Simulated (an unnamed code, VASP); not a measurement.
ZnSnP2 in VASP and in the unnamed code

```xyz
4
Lattice="4.0052 0.0000 0.0000 0.0000 4.0052 0.0000 0.0000 0.0000 5.6300" Properties=species:S:1:pos:R:3 pbc="T T T"
Zn    0.0000    0.0000    0.0000
P     0.0000    2.0026    1.2776
P     2.0026    0.0000    4.3524
Sn    2.0026    2.0026    2.8150
```

Alike in both runs: task single point; functional PBE0; k mesh 4 × 4 × 4; no spin polarisation.

|  | VASP | unnamed code |
| --- | --- | --- |
| version | VASP 6.6.1 | unnamed code |
| potentials or method | VASP PAW PBE potentials, release 64 (Zn, P, Sn_d) | plane waves, PAW |
| plane-wave cutoff (eV) | 400 | 420 |
| occupations | gaussian, width 0.01 eV | fixed |
| valence electrons in the cell | 36 | 36 |

```csv
,VASP,unnamed code,unnamed code less VASP
gap on the k mesh at the Fermi level (eV),2.00,1.97,-0.035
pressure (GPa),0.0,0.3,+0.32
rms of the force components (eV/Å),0.109,0.103,-0.0060
```

The unnamed code's warnings: stress exchange threshold loose, stress scf threshold loose.

Time and hardware:

|  | VASP | unnamed code |
| --- | --- | --- |
| wall time | not given | 151 s |
| run on | 1 core | 2 threads |
| processor | Intel Xeon 8259CL | Arm Neoverse N1 |
| launch command | `mpirun -np 1 vasp_std > vasp.out` | `dft run input.yaml --threads 2 --pin off --max-ram 2211MiB --backend cpu --events-out ev --progress --plain --runs-dir out` |

Each run was timed once on a host shared with other jobs, which can slow it. A run may also have computed things that aren't shown. The unnamed code was a development build. These times show the scale of the cost.
